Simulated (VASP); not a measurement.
# TiS2 in VASP: further runs

Runs on TiS2. Level: PBE. Tasks: single point.

All numbers are computed with VASP 6.6.1; they aren't measurements. Logs are shortened: lines on timing, memory, paths and dates and some standing lists are left out, and cuts for length are marked.

## (1) The cell of the first run

It takes space group P-3m1 (No. 164, trigonal). The conventional cell has a = 3.412 Å, b = 3.412 Å, c = 5.695 Å, α = 90.00°, β = 90.00°, γ = 120.00°. Within 3.2 Å of Ti (site symmetry -3m) lie 6 S at 2.43 Å. S (site symmetry 3m) has 3 Ti at 2.43 Å within 3.2 Å.

## (2) Single point, PBE

Input file INCAR:

```
SYSTEM = TiS2
PREC = Accurate
ENCUT = 500
EDIFF = 1E-6
ISMEAR = -1
SIGMA = 0.05
LREAL = .False.
LASPH = .True.
NELM = 120
ALGO = Normal
ISIF = 2
LWAVE = .False.
LCHARG = .False.
GGA = PE
NBANDS = 19
GGA_COMPAT = .False.
```

Input file KPOINTS:

```
Automatic mesh
0
Gamma
  5 5 3
  0 0 0
```

Input file POSCAR:

```
TiS2
1.0
    3.4120000000      0.0000000000      0.0000000000
   -1.7060000000      2.9548800000      0.0000000000
    0.0000000000      0.0000000000      5.6950000000
Ti S
1 2
Direct
    0.0000000000      0.0000000000      0.0000000000
    0.3333333333      0.6666666667      0.2500000000
    0.6666666667      0.3333333333      0.7500000000
```

Potentials or basis: VASP PAW PBE potentials, release 64 (Ti_sv, S).

Launch:

```console
$ cat potpaw_PBE.64/Ti_sv/POTCAR potpaw_PBE.64/S/POTCAR > POTCAR
$ mpirun -np 1 vasp_std > vasp.out
```

OUTCAR:

```text
SYSTEM = TiS2
   PREC = Accurate
   ENCUT = 500
   EDIFF = 1E-6
   ISMEAR = -1
   LREAL = .False.
   LASPH = .True.
   NELM = 120
   ISIF = 2
   GGA = PE

 ion  position               nearest neighbor table
   1  0.000  0.000  0.000-   2 2.43   3 2.43   3 2.43   2 2.43   3 2.43   2 2.43
   2  0.333  0.667  0.250-   1 2.43   1 2.43   1 2.43
   3  0.667  0.333  0.750-   1 2.43   1 2.43   1 2.43

  LATTYP: Found a hexagonal cell.
 ALAT       =     3.4120000000
 C/A-ratio  =     1.6691090270

  Lattice vectors:

 A1 = (   3.4120000000,   0.0000000000,   0.0000000000)
 A2 = (  -1.7060000000,   2.9548800000,   0.0000000000)
 A3 = (   0.0000000000,   0.0000000000,   5.6950000000)

Analysis of symmetry for initial positions (statically):
=====================================================================
 Subroutine PRICEL returns:
 Original cell was already a primitive cell.

 Routine SETGRP: Setting up the symmetry group for a
 hexagonal supercell.

 Subroutine GETGRP returns: Found 12 space group operations
 (whereof 12 operations were pure point group operations)
 out of a pool of 24 trial point group operations.

The static configuration has the point symmetry D_3d.

Analysis of symmetry for dynamics (positions and initial velocities):
=====================================================================
 Subroutine PRICEL returns:
 Original cell was already a primitive cell.

 Routine SETGRP: Setting up the symmetry group for a
 hexagonal supercell.

 Subroutine GETGRP returns: Found 12 space group operations
 (whereof 12 operations were pure point group operations)
 out of a pool of 24 trial point group operations.

The dynamic configuration has the point symmetry D_3d.

 Subroutine INISYM returns: Found 12 space group operations
 (whereof 12 operations are pure point group operations),
 and found     1 'primitive' translations

----------------------------------------------------------------------------------------

                                     Primitive cell

  volume of cell :      57.4173

  direct lattice vectors                    reciprocal lattice vectors
     3.412000000  0.000000000  0.000000000     0.293083236  0.169211609  0.000000000
    -1.706000000  2.954880000  0.000000000     0.000000000  0.338423219  0.000000000
     0.000000000  0.000000000  5.695000000     0.000000000  0.000000000  0.175592625

  length of vectors
     3.412000000  3.412001145  5.695000000     0.338423332  0.338423219  0.175592625

[... 68 lines left out ...]
   NELM   =    120;   NELMIN=  2; NELMDL= -5     # of ELM steps
   EDIFF  = 0.1E-05   stopping-criterion for ELM
   LREAL  =      F    real-space projection
   EDIFFG = 0.1E-04   stopping-criterion for IOM
   NSW    =      0    number of steps for IOM
   IBRION =     -1    ionic relax: 0-MD 1-quasi-New 2-CG
   NFREE  =      0    steps in history (QN), initial steepest desc. (CG)
   ISIF   =      2    stress and relaxation
   ISYM   =      2    0-nonsym 1-usesym 2-fastsym
   POTIM  = 0.5000    time-step for ionic-motion
   TEBEG  =    0.0;   TEEND  =   0.0 temperature during run
   PSTRESS=    0.0 pullay stress
   NELECT =      24.0000    total number of electrons
   NUPDOWN=      -1.0000    fix difference up-down
   EMIN   =  10.00;   EMAX   =-10.00  energy-range for DOS
   EFERMI =   0.00;   METHOD = LEGACY
   ISMEAR =    -1;   SIGMA  =   0.05  broadening in eV -4-tet -1-fermi 0-gaus
   EFERMI_NEDOS =   21; number of points for ismear=-14 and -15
   IALGO  =     38    algorithm
   IMIX   =      4    mixing-type and parameters
     AMIX     =   0.40;   BMIX     =  1.00
     AMIX_MAG =   1.60;   BMIX_MAG =  1.00
  volume/ion in A,a.u.               =      19.14       129.16
  Fermi-wavevector in a.u.,A,eV,Ry     =   1.224046  2.313111 20.385452  1.498288
  Thomas-Fermi vector in A             =   2.359135
   LORBIT       =      0    0 simple, 1 ext, 2 COOP (PROOUT), +10 PAW based schemes
   GGA     = PE    functional components
   LHFCALC =     F    Hartree Fock is set to
   AEXX    =    0.0000 exact exchange contribution
   IVDW    =     0    specifies the selected vdW correction
   LEPSILON=     F    determine dielectric tensor
   LRPA    =     F    only Hartree local field effects (RPA)
 non-spin polarized calculation
  energy-cutoff  :      500.00
  volume of cell :       57.42
 maximum number of plane-waves:      1473
 NGX is ok and might be reduce to    28
   NGX = 13   NGY = 13   NGZ = 21

 number of electron      23.9999999 magnetization

 Free energy of the ion-electron system (eV)
  ---------------------------------------------------
  ext. energy  EPLUGINS =         0.00000000
  ---------------------------------------------------
  free energy    TOTEN  =       -19.87673723 eV

  energy without entropy =      -19.86517509  energy(sigma->0) =      -19.87095616

 E-fermi :   5.4413     XC(G=0): -10.0952

 val. band max:        5.4051142497   @ k =   0.0000   0.0000   0.0000
 cond. band min:       5.4596822621   @ k =   0.0000   0.4000   0.3333
 fundamental gap:      0.0545680124
 Fermi energy:         5.4412918947

 k-point     1 :       0.0000    0.0000    0.0000
  band No.  band energies     occupation
      1     -52.2403      2.00000
      2     -28.4684      2.00000
      3     -28.4158      2.00000
      4     -28.4158      2.00000
      5      -8.3102      2.00000
      6      -6.6345      2.00000
[... 241 lines left out ...]
      6      -6.4033      2.00000
[... 11 lines left out ...]
     18      12.3564      0.00000
     19      13.6840      0.00000

------------------------ aborting loop because EDIFF is reached ----------------------------------------

  FORCE on cell =-STRESS in cart. coord.  units (eV):
  Direction    XX          YY          ZZ          XY          YZ          ZX
  --------------------------------------------------------------------------------------
  -------------------------------------------------------------------------------------
  Total        0.0732680      0.0732681      0.4022282      0.0000000     -0.0000000      0.0000000
  in kB        2.0444774      2.0444793     11.2238144      0.0000000     -0.0000000      0.0000000
  external PRESSURE =       5.1042571 kB  Pullay stress =       0.0000000 kB

 VOLUME and BASIS-vectors are now :
 -----------------------------------------------------------------------------
  energy-cutoff  :      500.00
  volume of cell :       57.42
      direct lattice vectors                 reciprocal lattice vectors
     3.412000000  0.000000000  0.000000000     0.293083236  0.169211609  0.000000000
    -1.706000000  2.954880000  0.000000000     0.000000000  0.338423219  0.000000000
     0.000000000  0.000000000  5.695000000     0.000000000  0.000000000  0.175592625

 POSITION                                       TOTAL-FORCE (eV/Angst)
 -----------------------------------------------------------------------------------
      0.00000      0.00000      0.00000         0.000000      0.000000      0.000000
     -0.00000      1.96992      1.42375        -0.000000      0.000000     -0.105776
      1.70600      0.98496      4.27125        -0.000000     -0.000000      0.105776
 -----------------------------------------------------------------------------------
    total drift:                               -0.000000     -0.000000     -0.000000

  FREE ENERGIE OF THE ION-ELECTRON SYSTEM (eV)
  ---------------------------------------------------
  free  energy   TOTEN  =       -19.8767372319 eV

  energy  without entropy=      -19.8651750933  energy(sigma->0) =      -19.87095616
```

stdout:

```text
POSCAR found type information on POSCAR TiS
 POSCAR found :  2 types and       3 ions
 scaLAPACK will be used
 LDA part: xc-table for (Slater+PW92), standard interpolation
 POSCAR, INCAR and KPOINTS ok, starting setup
 FFT: planning ... GRIDC
 FFT: planning ... GRID_SOFT
 FFT: planning ... GRID
 WAVECAR not read
 entering main loop
```

Run time: 38 s. Hardware: 1 thread of AMD EPYC 7R13, shared host; peak memory 0.18 GiB.

Results:

- Free energy: -19.8767 eV
- Pressure: 0.5 GPa
- Largest force: 0.106 eV/Å
- Band gap on the k mesh: zero (bands 12 and 13 overlap by 0.04 eV)

Forces in eV/Å, atoms in the order of the input:
```
Ti   0.000  0.000  0.000
S    0.000  0.000 -0.106
S    0.000  0.000  0.106
```

Levels at points of the mesh, in eV from the Fermi level:
| k point | band 8 | band 9 | band 10 | band 11 | band 12 | band 13 | band 14 | band 15 | band 16 | band 17 |
| --- | --- | --- | --- | --- | --- | --- | --- | --- | --- | --- |
| (0.00, 0.00, 0.00) | -2.78 | -2.78 | -0.04 | 0.06 | 0.06 | 0.48 | 0.48 | 0.88 | 3.42 | 3.42 |

Caveat: the k points lie up to 0.43 Å⁻¹ apart.

## (3) Single point, PBE

Input file INCAR:

```
SYSTEM = TiS2
PREC     = Accurate       ! precision mode
ENCUT    = 500            ! plane-wave cutoff, eV
EDIFF    = 1E-6           ! SCF threshold, eV
ISMEAR   = -1             ! smearing method
SIGMA    = 0.05           ! smearing width, eV
LREAL    = .False.        ! projectors in reciprocal space
LASPH    = .True.         ! aspherical terms in the spheres
NELM     = 120            ! most SCF steps
ALGO     = Normal         ! electronic algorithm
ISIF     = 2              ! what is computed and relaxed
LWAVE    = .False.        ! write WAVECAR
LCHARG   = .True.         ! write CHGCAR
GGA      = PE             ! functional
LELF     = .True.         ! ELF
LVHAR    = .True.       
NBANDS   = 19             ! bands
GGA_COMPAT= .False.
```

KPOINTS is that of step 2.

Edit POSCAR of step 2 so:

```diff
@@ -9,3 +9,3 @@
     0.0000000000      0.0000000000      0.0000000000
-    0.3333333333      0.6666666667      0.2500000000
+    0.3299491011      0.6598982023      0.2500000000
     0.6666666667      0.3333333333      0.7500000000
```

Potentials or basis: VASP PAW PBE potentials, release 64 (Ti_sv, S).

Launch:

```console
$ cat potpaw_PBE.64/Ti_sv/POTCAR potpaw_PBE.64/S/POTCAR > POTCAR
$ mpirun -np 1 vasp_std > vasp.out
```

OUTCAR:

```text
SYSTEM = TiS2
   PREC = Accurate
   ENCUT = 500
   EDIFF = 1E-6
   ISMEAR = -1
   LREAL = .False.
   LASPH = .True.
   NELM = 120
   ISIF = 2
   GGA = PE

 ion  position               nearest neighbor table
   1  0.000  0.000  0.000-   2 2.41   3 2.43   3 2.43   3 2.43   2 2.44   2 2.44
   2  0.330  0.660  0.250-   1 2.41   1 2.44   1 2.44
   3  0.667  0.333  0.750-   1 2.43   1 2.43   1 2.43

  LATTYP: Found a hexagonal cell.
 ALAT       =     3.4120000000
 C/A-ratio  =     1.6691090270

  Lattice vectors:

 A1 = (   3.4120000000,   0.0000000000,   0.0000000000)
 A2 = (  -1.7060000000,   2.9548800000,   0.0000000000)
 A3 = (   0.0000000000,   0.0000000000,   5.6950000000)

Analysis of symmetry for initial positions (statically):
=====================================================================
 Subroutine PRICEL returns:
 Original cell was already a primitive cell.

 Routine SETGRP: Setting up the symmetry group for a
 hexagonal supercell.

 Subroutine GETGRP returns: Found  2 space group operations
 (whereof  2 operations were pure point group operations)
 out of a pool of 24 trial point group operations.

The static configuration has the point symmetry C_1h.

Analysis of symmetry for dynamics (positions and initial velocities):
=====================================================================
 Subroutine PRICEL returns:
 Original cell was already a primitive cell.

 Routine SETGRP: Setting up the symmetry group for a
 hexagonal supercell.

 Subroutine GETGRP returns: Found  2 space group operations
 (whereof  2 operations were pure point group operations)
 out of a pool of 24 trial point group operations.

The dynamic configuration has the point symmetry C_1h.

 Subroutine INISYM returns: Found  2 space group operations
 (whereof  2 operations are pure point group operations),
 and found     1 'primitive' translations

----------------------------------------------------------------------------------------

                                     Primitive cell

  volume of cell :      57.4173

  direct lattice vectors                    reciprocal lattice vectors
     3.412000000  0.000000000  0.000000000     0.293083236  0.169211609  0.000000000
    -1.706000000  2.954880000  0.000000000     0.000000000  0.338423219  0.000000000
     0.000000000  0.000000000  5.695000000     0.000000000  0.000000000  0.175592625

  length of vectors
     3.412000000  3.412001145  5.695000000     0.338423332  0.338423219  0.175592625

  position of ions in fractional coordinates (direct lattice)
     0.000000000  0.000000000  0.000000000
     0.329949101  0.659898202  0.250000000
     0.666666667  0.333333333  0.750000000

  ion indices of the primitive-cell ions
   primitive index   ion index
                 1           1
                 2           2
                 3           3

----------------------------------------------------------------------------------------

 KPOINTS: Automatic mesh

Automatic generation of k-mesh.
 Grid dimensions read from file:
 generate k-points for:    5    5    3

 Generating k-lattice:

  Cartesian coordinates                     Fractional coordinates (reciprocal lattice)
     0.058616647  0.033842322  0.000000000     0.200000000  0.000000000  0.000000000
     0.000000000  0.067684644  0.000000000     0.000000000  0.200000000  0.000000000
     0.000000000  0.000000000  0.058530875     0.000000000  0.000000000  0.333333333

  Length of vectors
     0.067684666  0.067684644  0.058530875

  Shift w.r.t. Gamma in fractional coordinates (k-lattice)
     0.000000000  0.000000000  0.000000000

 Subroutine IBZKPT returns following result:
 ===========================================

 Found     24 irreducible k-points:

 Following reciprocal coordinates:
            Coordinates               Weight
  0.000000  0.000000  0.000000      1.000000
  0.200000  0.000000  0.000000      4.000000
  0.000000  0.200000  0.000000      2.000000
  0.400000  0.000000  0.000000      4.000000
  0.000000  0.400000  0.000000      2.000000
  0.200000  0.200000  0.000000      4.000000
[... 16 lines left out ...]
 -0.200000 -0.400000  0.333333      4.000000
  0.400000  0.400000  0.333333      4.000000
   k-points           NKPTS =     24   k-points in BZ     NKDIM =     24   number of bands    NBANDS=     19
   number of dos      NEDOS =    301   number of ions     NIONS =      3
   total plane-waves  NPLWV =  32928
   dimension x,y,z NGX =    28 NGY =   28 NGZ =   42
   dimension x,y,z NGXF=    56 NGYF=   56 NGZF=   84
   ions per type =               1   2
   NGX,Y,Z   is equivalent  to a cutoff of  13.64, 13.64, 12.26 a.u.
   NGXF,Y,Z  is equivalent  to a cutoff of  27.29, 27.29, 24.52 a.u.
 SYSTEM =  TiS2
   PREC   = accura    normal or accurate (medium, high low for compatibility)
   ISTART =      0    job   : 0-new  1-cont  2-samecut
   ICHARG =      2    charge: 1-file 2-atom 10-const
   ISPIN  =      1    spin polarized calculation?
   LNONCOLLINEAR =      F non collinear calculations
   LSORBIT =      F    spin-orbit coupling
   LASPH  =      T    aspherical Exc in radial PAW
   ENCUT  =  500.0 eV  36.75 Ry    6.06 a.u.   6.22  6.22 10.38*2*pi/ulx,y,z
   NELM   =    120;   NELMIN=  2; NELMDL= -5     # of ELM steps
   EDIFF  = 0.1E-05   stopping-criterion for ELM
   LREAL  =      F    real-space projection
   EDIFFG = 0.1E-04   stopping-criterion for IOM
   NSW    =      0    number of steps for IOM
   IBRION =     -1    ionic relax: 0-MD 1-quasi-New 2-CG
   NFREE  =      0    steps in history (QN), initial steepest desc. (CG)
   ISIF   =      2    stress and relaxation
   ISYM   =      2    0-nonsym 1-usesym 2-fastsym
   POTIM  = 0.5000    time-step for ionic-motion
   TEBEG  =    0.0;   TEEND  =   0.0 temperature during run
   PSTRESS=    0.0 pullay stress
   NELECT =      24.0000    total number of electrons
   NUPDOWN=      -1.0000    fix difference up-down
   EMIN   =  10.00;   EMAX   =-10.00  energy-range for DOS
   EFERMI =   0.00;   METHOD = LEGACY
   ISMEAR =    -1;   SIGMA  =   0.05  broadening in eV -4-tet -1-fermi 0-gaus
   EFERMI_NEDOS =   21; number of points for ismear=-14 and -15
   IALGO  =     38    algorithm
   IMIX   =      4    mixing-type and parameters
     AMIX     =   0.40;   BMIX     =  1.00
     AMIX_MAG =   1.60;   BMIX_MAG =  1.00
  volume/ion in A,a.u.               =      19.14       129.16
  Fermi-wavevector in a.u.,A,eV,Ry     =   1.224046  2.313111 20.385452  1.498288
  Thomas-Fermi vector in A             =   2.359135
   LORBIT       =      0    0 simple, 1 ext, 2 COOP (PROOUT), +10 PAW based schemes
   GGA     = PE    functional components
   LHFCALC =     F    Hartree Fock is set to
   AEXX    =    0.0000 exact exchange contribution
   IVDW    =     0    specifies the selected vdW correction
   LEPSILON=     F    determine dielectric tensor
   LRPA    =     F    only Hartree local field effects (RPA)
 non-spin polarized calculation
  energy-cutoff  :      500.00
  volume of cell :       57.42
 maximum number of plane-waves:      1473
 NGX is ok and might be reduce to    28
   NGX = 13   NGY = 13   NGZ = 21

 number of electron      23.9999999 magnetization

 Free energy of the ion-electron system (eV)
  ---------------------------------------------------
  ext. energy  EPLUGINS =         0.00000000
  ---------------------------------------------------
  free energy    TOTEN  =       -19.87613000 eV

  energy without entropy =      -19.86464494  energy(sigma->0) =      -19.87038747

 E-fermi :   5.4404     XC(G=0): -10.0954

 val. band max:        5.4043034313   @ k =   0.0000   0.0000   0.0000
 cond. band min:       5.4507570435   @ k =   0.0000   0.4000   0.3333
 fundamental gap:      0.0464536122
 Fermi energy:         5.4403551418

 k-point     1 :       0.0000    0.0000    0.0000
  band No.  band energies     occupation
      1     -52.2400      2.00000
      2     -28.4682      2.00000
      3     -28.4161      2.00000
      4     -28.4150      2.00000
      5      -8.3108      2.00000
      6      -6.6350      2.00000
[... 11 lines left out ...]
     18      11.5112      0.00000
     19      12.2990      0.00000
[... 485 lines left out ...]
 k-point    24 :       0.4000    0.4000    0.3333
  band No.  band energies     occupation
      1     -52.2273      2.00000
      2     -28.5269      2.00000
      3     -28.4721      2.00000
      4     -28.4411      2.00000
      5      -6.5679      2.00000
      6      -6.4035      2.00000
[... 11 lines left out ...]
     18      12.3515      0.00000
     19      13.6675      0.00000

------------------------ aborting loop because EDIFF is reached ----------------------------------------

  FORCE on cell =-STRESS in cart. coord.  units (eV):
  Direction    XX          YY          ZZ          XY          YZ          ZX
  --------------------------------------------------------------------------------------
  -------------------------------------------------------------------------------------
  Total        0.0111279      0.1274920      0.3908804      0.0000000      0.1693889      0.0000000
  in kB        0.3105142      3.5575486     10.9071650      0.0000000      4.7266434      0.0000000
  external PRESSURE =       4.9250759 kB  Pullay stress =       0.0000000 kB

 VOLUME and BASIS-vectors are now :
 -----------------------------------------------------------------------------
  energy-cutoff  :      500.00
  volume of cell :       57.42
      direct lattice vectors                 reciprocal lattice vectors
     3.412000000  0.000000000  0.000000000     0.293083236  0.169211609  0.000000000
    -1.706000000  2.954880000  0.000000000     0.000000000  0.338423219  0.000000000
     0.000000000  0.000000000  5.695000000     0.000000000  0.000000000  0.175592625

 POSITION                                       TOTAL-FORCE (eV/Angst)
 -----------------------------------------------------------------------------------
      0.00000      0.00000      0.00000        -0.000000      0.002840     -0.002936
     -0.00000      1.94992      1.42375         0.000000      0.061478     -0.103749
      1.70600      0.98496      4.27125         0.000000     -0.064318      0.106685
 -----------------------------------------------------------------------------------
    total drift:                               -0.000000      0.000032      0.000008

  FREE ENERGIE OF THE ION-ELECTRON SYSTEM (eV)
  ---------------------------------------------------
  free  energy   TOTEN  =       -19.8761300038 eV

  energy  without entropy=      -19.8646449407  energy(sigma->0) =      -19.87038747
```

It took 59 s on 1 thread of AMD EPYC 7R13, shared host; peak memory 0.18 GiB.

Results:

```yaml
Free_energy: -19.8761 eV
Pressure: 0.5 GPa
Largest_force: 0.125 eV/Å
Band_gap_on_the_k_mesh: zero (bands 12 and 13 overlap by 0.06 eV)
```

Forces on the atoms (eV/Å):
```
Ti   0.000  0.003 -0.003
S    0.000  0.061 -0.104
S    0.000 -0.064  0.107
```

Caveat: the k points lie up to 0.43 Å⁻¹ apart.

The gap in the log of VASP goes by the Fermi energy; the results here count the filled bands.